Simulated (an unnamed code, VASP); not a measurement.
## LaPPd3 in VASP and in the unnamed code

File INCAR:

```
PREC = Accurate
ENCUT = 600
EDIFF = 1E-6
ISMEAR = 0
SIGMA = 0.1
LREAL = Auto
LASPH = T
NELM = 80
ALGO = Normal
ISIF = 3
LWAVE = F
LCHARG = F
GGA = PS
IBRION = 2
NSW = 70
EDIFFG = -0.005
LUSENCCL = F
```

Contents of KPOINTS:

```
Automatic mesh
0
Gamma
  6 6 6
```

POSCAR

```
LaPPd3
1.0
   -4.5570641056      4.5570641056      4.5570641056
    4.5570641056     -4.5570641056      4.5570641056
    4.5570641056      4.5570641056     -4.5570641056
La Pd P
4 12 4
Direct
    0.0000000000      0.0000000000      0.0000000000
    0.0000000000      0.5000000000      0.5000000000
    0.5000000000      0.0000000000      0.5000000000
    0.5000000000      0.5000000000      0.0000000000
    0.3170415832      0.3170415832      0.5400895387
    0.6829584168      0.2230479555      0.0000000000
    0.7769520445      0.7769520445      0.4599104613
    0.2230479555      0.6829584168      0.0000000000
    0.5400895387      0.3170415832      0.3170415832
    1.0000000000      0.6829584168      0.2230479555
    0.4599104613      0.7769520445      0.7769520445
    0.0000000000      0.2230479555      0.6829584168
    0.3170415832      0.5400895387      0.3170415832
    0.2230479555      0.0000000000      0.6829584168
    0.7769520445      0.4599104613      0.7769520445
    0.6829584168      1.0000000000      0.2230479555
    0.6202257010      0.6202257010      0.6202257010
    0.3797742990      0.0000000000      0.0000000000
    0.0000000000      0.0000000000      0.3797742990
    0.0000000000      0.3797742990      0.0000000000
```

Input for the unnamed code:

```yaml
crystal:
  lattice:
    - [-4.5570641056, 4.5570641056, 4.5570641056]
    - [4.5570641056, -4.5570641056, 4.5570641056]
    - [4.5570641056, 4.5570641056, -4.5570641056]
  atoms:
    - { symbol: La, position: [0.0, 0.0, 0.0] }
    - { symbol: La, position: [0.0, 0.5, 0.5] }
    - { symbol: La, position: [0.5, 0.0, 0.5] }
    - { symbol: La, position: [0.5, 0.5, 0.0] }
    - { symbol: Pd, position: [0.3170415832, 0.3170415832, 0.5400895387] }
    - { symbol: Pd, position: [0.6829584168, 0.2230479555, 0.0] }
    - { symbol: Pd, position: [0.7769520445, 0.7769520445, 0.4599104613] }
    - { symbol: Pd, position: [0.2230479555, 0.6829584168, 0.0] }
    - { symbol: Pd, position: [0.5400895387, 0.3170415832, 0.3170415832] }
    - { symbol: Pd, position: [1.0, 0.6829584168, 0.2230479555] }
    - { symbol: Pd, position: [0.4599104613, 0.7769520445, 0.7769520445] }
    - { symbol: Pd, position: [0.0, 0.2230479555, 0.6829584168] }
    - { symbol: Pd, position: [0.3170415832, 0.5400895387, 0.3170415832] }
    - { symbol: Pd, position: [0.2230479555, 0.0, 0.6829584168] }
    - { symbol: Pd, position: [0.7769520445, 0.4599104613, 0.7769520445] }
    - { symbol: Pd, position: [0.6829584168, 1.0, 0.2230479555] }
    - { symbol: P, position: [0.620225701, 0.620225701, 0.620225701] }
    - { symbol: P, position: [0.379774299, 0.0, 0.0] }
    - { symbol: P, position: [0.0, 0.0, 0.379774299] }
    - { symbol: P, position: [0.0, 0.379774299, 0.0] }
basis:
  ecutwfc: 420
kpoints:
  mp_grid: { grid: [6, 6, 6] }
hamiltonian:
  xc: pbesol
scf:
  occupations: { method: gaussian, width: 0.1 }
output:
  forces: true
  stress: true
  eigenvalues: true
relax:
  adjacent_minimum: "off"
  f_tol: 0.005
  max_steps: 50
  cell: { stress_tol: 0.05 }
```

Alike in both runs: task relaxation of cell and atoms; functional PBEsol; k mesh 6 × 6 × 6; occupations gaussian, width 0.1 eV; no spin polarisation.

|  | VASP | unnamed code |
| --- | --- | --- |
| version | VASP 6.6.1 | unnamed code |
| potentials or method | VASP PAW PBE potentials, release 64 (La, Pd, P) | scalar-relativistic, plane waves, PAW |
| plane-wave cutoff (eV) | 600 | 420 |
| valence electrons in the cell | 184 | 280 |

```tsv
	VASP	unnamed code	unnamed code less VASP
gap on the k mesh at the Fermi level, each at its own relaxed structure (eV)	none	none	-
relaxed volume (Å³/atom)	18.06	18.07	+0.004
relaxed length of the cell vector where the two differ most in proportion (Å)	7.771	7.772	+0.0006
```

VASP's potentials were made for PBE, not for PBEsol. A gap of «none» marks a metal or a gap that the smearing closes. VASP's potentials hold 184 valence electrons a cell and the unnamed code's 280, so a difference there can come from the potentials and not from the codes.

Spin-orbit coupling is off throughout.

Cost of the runs:

|  | VASP | unnamed code |
| --- | --- | --- |
| wall time | not given | 247 s |
| run on | 1 MPI rank | 8 threads |
| processor | AMD EPYC 7R13 (Zen 3) | Intel Xeon at 2.5 GHz (Skylake/Cascade Lake) |
| GPUs | 1 NVIDIA H100 GPU | none |
| launch command | `mpirun -np 1 vasp_std > vasp.out` | `dft run input.yaml --threads 8 --pin off --max-ram 22528MiB --backend cpu --events-out ev --progress --plain --runs-dir out` |

Each time is that of a single run on a shared host, so it is rough. The unnamed code's time covers its whole relaxation, of 8 steps. The unnamed code was a development build.
